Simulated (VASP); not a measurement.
Ag3Os: single point with PBE

The system is Ag3Os.

```
Ag Os
1.0
     1.39735   -2.42028    0.00000
    -4.19205   -2.42028    0.00000
     0.00000    0.00000   -9.80336
Ag Os
6 2
Direct
  0.50000 0.50000 0.00000
  0.00000 0.00000 0.00000
  0.00000 0.66667 0.25467
  0.50000 0.16667 0.25467
  0.00000 0.66667 0.74533
  0.50000 0.16667 0.74533
  0.50000 0.50000 0.50000
  0.00000 0.00000 0.50000
```

| Item | Value |
| --- | --- |
| Program | VASP 6.6.1 |
| Task | single point |
| Functional | PBE |
| Potentials or basis | VASP PAW PBE potentials, release 64 (Ag, Os) |
| Cutoff | 520 eV |
| k mesh | 8 × 4 × 2 |
| Occupations | gaussian, width 0.2 eV |
| Spin | no spin polarisation |
| Dipole correction | no |
| Further INCAR settings | ALGO = Fast; EDIFF = 1e-07; NBANDS = 51 |

The pressure is -0.1 GPa. The largest force is 0.021 eV/Å and the band gap on the k mesh is zero (bands 41 and 42 overlap by 1.85 eV).

Forces in eV/Å, atoms in the order of the input:
```
Ag   0.007  0.004  0.000
Ag   0.007  0.004  0.000
Ag  -0.013 -0.007 -0.009
Ag  -0.013 -0.007 -0.009
Ag  -0.013 -0.007  0.009
Ag  -0.013 -0.007  0.009
Os   0.018  0.011  0.000
Os   0.018  0.011  0.000
```

Stress tensor (GPa, compression positive):
```
-0.06  0.13  0.00
 0.13 -0.20  0.00
 0.00  0.00 -0.16
```

Levels at points of the mesh, in eV from the Fermi level:
```csv
k point,band 38,band 39,band 40,band 41,band 42,band 43,band 44,band 45
"(0.00, 0.00, 0.00)",-1.64,-1.26,-0.82,0.09,0.80,0.81,1.03,1.05
"(0.50, 0.00, 0.00)",-0.85,-0.84,-0.84,0.80,0.80,1.65,1.65,3.55
"(0.00, 0.50, 0.00)",-2.45,-1.38,-1.38,-0.80,-0.80,0.08,0.08,0.45
"(0.50, 0.50, 0.00)",0.09,1.03,1.03,1.05,1.05,1.12,1.12,2.61
"(0.00, 0.00, 0.50)",-1.65,-1.64,-1.21,0.08,0.37,0.80,0.81,0.98
"(0.50, 0.00, 0.50)",-0.97,-0.81,-0.81,0.35,0.35,2.59,2.59,3.88
"(0.00, 0.50, 0.50)",-2.44,-1.92,-1.92,0.08,0.08,0.44,0.44,0.47
"(0.50, 0.50, 0.50)",0.07,0.36,0.36,0.99,0.99,1.75,1.75,2.61
```

Run time: 4 min on 1 thread of Intel(R) Xeon(R) Platinum 8259CL CPU @ 2.50GHz (Skylake/Cascade Lake), with other jobs on the host, peak memory 0.34 GiB.

Caveat: spin-orbit coupling is left out, which moves the levels of the heavy elements.
